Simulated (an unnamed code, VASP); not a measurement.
CuO: VASP beside the unnamed code

```
Cu O
1.0
     2.87950    0.00000    0.00000
     0.03907    2.87928    0.00000
     0.01750    0.01724    5.17634
Cu O
2 2
Direct
  0.00000 0.50000 0.00000
  0.50000 0.00000 0.50000
  0.99842 0.00167 0.74989
  0.00158 0.99833 0.25011
```

Alike in both runs: functional LDA; k mesh 9 × 9 × 5; occupations fermi-dirac, width 0.05 eV; no spin polarisation.

```csv
,VASP,unnamed code
version,VASP 6.6.1,unnamed code
potentials or method,"VASP PAW LDA potentials, release 64 (Cu, O)",unnamed-code PAW
plane-wave cutoff (eV),520,420
valence electrons in the cell,34,50
task,single point,band structure
```

```csv
,VASP,unnamed code,unnamed code less VASP
gap on the k mesh at the Fermi level (eV),none,none,-
pressure (GPa),-7.6,-8.5,-0.87
"traceless stress, the component that is largest in VASP (GPa)",-3.64,-3.98,-0.341
rms of the force components (eV/Å),0.006,0.006,-0.0001
```

LDA's correlation is that of Perdew and Zunger in VASP and of Perdew and Wang (1992) in the unnamed code. Atom by atom the forces differ by 0.001 eV/Å (rms over components). A gap of «none» marks a metal or a gap that the smearing closes. VASP's potentials hold 34 valence electrons a cell and the unnamed code's 50, so a difference there can come from the potentials and not from the codes.

Cost of the runs:

|  | VASP | unnamed code |
| --- | --- | --- |
| wall time | not given | 11 s |
| run on | 1 core | 2 threads |
| processor | Intel Xeon 6975P-C (Granite Rapids) | Arm Neoverse V2 |
| launch command | `mpirun -np 1 vasp_std > vasp.out` | `dft run input.yaml --threads 2 --pin off --max-ram 5632MiB --backend cpu --events-out ev --progress --plain --runs-dir out` |

Each run was timed once on a host shared with other jobs, which can slow it. A time includes anything else that the run computed. The unnamed code was a development build. These times show the scale of the cost.
